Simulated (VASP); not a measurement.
Runs of VASP 6.6.1 on AlNi. The structure is that of space group Pm-3m (No. 221), or close to it. The cells are those of the table. 

```csv
task,cell,k mesh,cutoff (eV),gap on the mesh (eV),pressure (GPa),relaxed volume (Å³/atom)
relaxation of cell and atoms,"relaxed from a = 2.826, b = 2.826, c = 3.037 Å, 2 atoms",20 × 20 × 18,600,none,-0.1,12.11
relaxation of cell and atoms,"relaxed from a = 2.860 Å, 2 atoms",6 × 6 × 6,600,none,0.0,12.12
single point,"a = 2.894, b = 2.894, c = 2.890 Å, 2 atoms",20 × 20 × 18,520,none,(a),-
single point,"a = 2.893 Å, 2 atoms",20 × 20 × 20,520,none,0.0,-
single point,"a = 2.894 Å, 2 atoms",6 × 6 × 6,520,none,0.2,-
relaxation of cell and atoms,"relaxed from a = 2.894 Å, 2 atoms",20 × 20 × 20,600,none,-0.1,-
```

Alike in all rows: level PBE; potentials or basis VASP PAW PBE potentials, release 64 (Al, Ni); no spin polarisation; smearing gaussian 0.1 eV.

Estimate the missing entries.

(a) -0.2.

Caveats: some runs use coarse meshes; the relaxation stopped at its first step, so nothing moved (at least some runs).

A gap of «none» marks levels without a gap at the run's occupations.

Wall times with 2 atoms in the input: PBE cell relaxation (3 runs), 8.8 s to 5.2 min each; PBE single point (3 runs), 4.8 to 95 s each. They ran on one MPI rank of Intel Xeon Platinum 8488C (Sapphire Rapids). Launch command: `mpirun -np 1 vasp_std > vasp.out`. Each time covers all that its run computed. The hosts were shared with other jobs.
